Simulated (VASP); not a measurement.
Set up this calculation in VASP 6.6.1, as the native input.

| Property | Result |
| --- | --- |
| Task | single point |
| Functional | PBE |
| Potentials or basis | VASP PAW PBE potentials, release 64 (Lu, Ta_pv) |
| Cutoff | 520 eV |
| k mesh | 4 × 4 × 4 |
| Occupations | gaussian, width 0.1 eV |
| Spin | no spin polarisation |
| Dipole correction | no |
| Further INCAR settings | ALGO = Fast; EDIFF = 1e-06; NBANDS = 56 |

The structure of LuTa2 lies in POSCAR:

```
LuTa2
1.0
    0.0000000000      3.8774993500      3.8774993500
    3.8774993500      0.0000000000      3.8774993500
    3.8774993500      3.8774993500      0.0000000000
Lu Ta
2 4
Direct
    0.0000000000      0.0000000000      0.0000000000
    0.2500000000      0.2500000000      0.2500000000
    0.6250000000      0.6250000000      0.6250000000
    0.1250000000      0.6250000000      0.6250000000
    0.6250000000      0.1250000000      0.6250000000
    0.6250000000      0.6250000000      0.1250000000
```

The cell was generated, and may not be a known phase.

The input as run:

INCAR

```
ALGO     = Fast           # electronic algorithm
EDIFF    = 1E-6           # SCF threshold, eV
ENCUT    = 520            # plane-wave cutoff, eV
GGA      = PE             # functional
ISIF     = 2              # what is computed and relaxed
ISMEAR   = 0              # smearing method
LASPH    = True           # aspherical terms in the spheres
LCHARG   = False          # write CHGCAR
LREAL    = False          # projectors in reciprocal space
LWAVE    = False          # write WAVECAR
NBANDS   = 56             # bands
NELM     = 60             # most SCF steps
PREC     = Accurate       # precision mode
SIGMA    = 0.1            # smearing width, eV
```

KPOINTS

```
k-points
0
Gamma
  4 4 4
```

Potentials or basis: VASP PAW PBE potentials, release 64 (Lu, Ta_pv).

Launch:

```sh
$ cat potpaw_PBE.64/Lu/POTCAR potpaw_PBE.64/Ta_pv/POTCAR > POTCAR
$ mpirun -np 1 vasp_std > vasp.out
```

It gave:

| Item | Value |
| --- | --- |
| Pressure | 16.3 GPa |
| Band gap on the k mesh | zero (bands 47 and 48 overlap by 1.16 eV) |

Caveat: the cell stands under pressure; spin-orbit coupling is left out, which moves the levels of the heavy elements.

Wall time 4.1 min on 1 thread of Intel(R) Xeon(R) Platinum 8488C (Sapphire Rapids), on a shared host, peak memory 0.28 GiB.
